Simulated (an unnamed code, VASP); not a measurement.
# One calculation of SiHgRh, two programs

File INCAR:

```
SYSTEM = SiHgRh
ALGO     = Normal         ! electronic algorithm
EDIFF    = 1E-6           ! SCF threshold, eV
EDIFFG   = -0.04          ! ionic threshold
ENCUT    = 600            ! plane-wave cutoff, eV
GGA      = PE             ! functional
IBRION   = 2              ! ionic algorithm
ISIF     = 3              ! what is computed and relaxed
ISMEAR   = 0              ! smearing method
LASPH    = .True.         ! aspherical terms in the spheres
LCHARG   = .False.        ! write CHGCAR
LREAL    = .False.        ! projectors in reciprocal space
LWAVE    = .False.        ! write WAVECAR
NELM     = 60             ! most SCF steps
NSW      = 90             ! ionic steps
PREC     = Accurate       ! precision mode
SIGMA    = 0.1            ! smearing width, eV
```

File KPOINTS:

```
k-points
0
Gamma
  6 6 4
  0 0 0
```

The input POSCAR:

```
SiHgRh
1.0
    3.9009446300      0.0000000000      0.0000000000
   -1.9504723200      3.3783171500      0.0000000000
    0.0000000000      0.0000000000      3.8246185700
Si Hg Rh
1 1 1
Direct
    0.3333333300      0.6666666700      0.5000000000
    0.0000000000      0.0000000000      0.5000000000
    0.6666666700      0.3333333300      0.0000000000
```

Input for the unnamed code:

```yaml
crystal:
  lattice:
    - [3.90094463, 0.0, 0.0]
    - [-1.95047232, 3.37831715, 0.0]
    - [0.0, 0.0, 3.82461857]
  atoms:
    - { symbol: Si, position: [0.33333333, 0.66666667, 0.5] }
    - { symbol: Hg, position: [0.0, 0.0, 0.5] }
    - { symbol: Rh, position: [0.66666667, 0.33333333, 0.0] }
basis:
  ecutwfc: 420
kpoints:
  mp_grid: { grid: [6, 6, 4] }
hamiltonian:
  xc: pbe
scf:
  occupations: { method: gaussian, width: 0.1 }
  lower_state_search: "off"
output:
  forces: true
  stress: true
  eigenvalues: true
relax:
  adjacent_minimum: "off"
  f_tol: 0.04
  max_steps: 70
  cell: { stress_tol: 0.4 }
```

Change from the starting cell: species swapped into the CeNiAs type (P-6m2, No. 187).

Alike in both runs: task relaxation of cell and atoms; functional PBE; k mesh 6 × 6 × 4; occupations gaussian, width 0.1 eV; no spin polarisation.

|  | VASP | unnamed code |
| --- | --- | --- |
| version | VASP 6.6.1 | unnamed code |
| potentials or method | VASP PAW PBE potentials, release 64 (Si, Hg, Rh_pv) | scalar-relativistic, plane waves, PAW |
| plane-wave cutoff (eV) | 600 | 420 |
| valence electrons in the cell | 31 | 41 |

|  | VASP | unnamed code | unnamed code less VASP |
| --- | --- | --- | --- |
| gap on the k mesh at the Fermi level, each at its own relaxed structure (eV) | none | none | - |
| relaxed volume (Å³/atom) | 16.58 | 16.48 | -0.103 |
| relaxed length of the cell vector where the two differ most in proportion (Å) | 4.473 | 4.463 | -0.0101 |

A gap of «none» marks a metal or a gap that the smearing closes. VASP's potentials hold 31 valence electrons a cell and the unnamed code's 41, so a difference there can come from the potentials and not from the codes.

The k mesh is coarse, so the values compare programs but aren't converged. Neither program's run includes spin-orbit coupling.

Run times:

- unnamed code: 28 s of wall time on 1 thread of an Arm Neoverse V2, started by `dft run input.yaml --threads 1 --pin off --max-ram 2560MiB --backend cpu --events-out ev --progress --plain --runs-dir out`.

Each time is that of a single run on a shared host, so it is rough. The unnamed code's time covers its whole relaxation, of 10 steps. The unnamed code was a development build.
